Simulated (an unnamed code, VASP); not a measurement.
Two plane-wave programs on Bi

```
Bi
1.0
     2.26595    1.30825    3.87153
    -2.26595    1.30825    3.87153
     0.00000   -2.61649    3.87153
Bi
2
Direct
  0.23796 0.23796 0.23796
  0.76204 0.76204 0.76204
```

Alike in both runs: functional PBE; dispersion D4; k mesh 12 × 12 × 12; occupations fermi-dirac, width 0.15 eV; no spin polarisation.

The unnamed code relaxed the structure, and its values are those at the end. VASP's run is a single point on that final structure, the one shown.

|  | VASP | unnamed code |
| --- | --- | --- |
| version | VASP 6.6.1 | unnamed code |
| potentials or method | VASP PAW PBE potentials, release 64 (Bi_d) | scalar-relativistic, plane waves, PAW |
| plane-wave cutoff (eV) | 520 | 420 |
| valence electrons in the cell | 30 | 30 |

|  | VASP | unnamed code | unnamed code less VASP |
| --- | --- | --- | --- |
| gap on the k mesh at the Fermi level (eV) | none | none | - |
| pressure (GPa) | 0.0 | 0.0 | +0.03 |

A gap of «none» marks a metal or a gap that the smearing closes.

Neither program's run includes spin-orbit coupling.

Time and hardware:

|  | unnamed code | VASP |
| --- | --- | --- |
| wall time | 73 s | not given |
| run on | 1 thread | 1 core |
| processor | Arm Neoverse V2 | Intel Xeon Platinum 8259CL (Skylake/Cascade Lake) |
| launch command | `dft run input.yaml --threads 1 --pin off --max-ram 3072MiB --backend cpu --events-out ev --progress --plain --runs-dir out` | `mpirun -np 1 vasp_std > vasp.out` |

Each run was timed once on a host shared with other jobs, which can slow it. The unnamed code's time covers its whole relaxation, of 6 steps. The unnamed code was a development build. These times show the scale of the cost.
